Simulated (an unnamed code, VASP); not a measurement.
## AlGaN2 in VASP and in the unnamed code

```
Al Ga N
1.0
     3.13847    0.00000    0.00000
     0.00000    3.13847    0.00000
     0.00000    0.00000    4.42272
Al Ga N
1 1 2
Direct
  0.50000 0.50000 0.50000
  0.00000 0.00000 0.00000
  0.50000 0.00000 0.73909
  0.00000 0.50000 0.26091
```

Alike in both runs: task single point; functional r2SCAN; k mesh 8 × 8 × 6; no spin polarisation.

```csv
,VASP,unnamed code
version,VASP 6.6.1,unnamed code
potentials or method,"VASP PAW PBE potentials, release 64 (Al, Ga_d, N)","plane waves, PAW"
plane-wave cutoff (eV),520,500
occupations,"gaussian, width 0.01 eV",fixed
valence electrons in the cell,26,26
```

```csv
,VASP,unnamed code,unnamed code less VASP
gap on the k mesh at the Fermi level (eV),3.38,3.37,-0.009
pressure (GPa),0.3,0.0,-0.32
rms of the force components (eV/Å),0.037,0.000,-0.0372
```

VASP's potentials were made for PBE, not for r2SCAN. Atom by atom the forces differ by 0.037 eV/Å (rms over components).

How long it took:

|  | VASP | unnamed code |
| --- | --- | --- |
| wall time | not given | 4.5 s |
| run on | 1 core | 4 threads |
| processor | Intel Xeon 8259CL | Arm Neoverse V1 |
| launch command | `mpirun -np 1 vasp_std > vasp.out` | `dft run input.yaml --threads 4 --pin off --max-ram 4608MiB --backend cpu --events-out ev --progress --plain --runs-dir out` |

Each run was timed once on a shared host, so it is rough. A run may also have computed things that aren't shown. The unnamed code was a development build. These times show the scale of the cost.
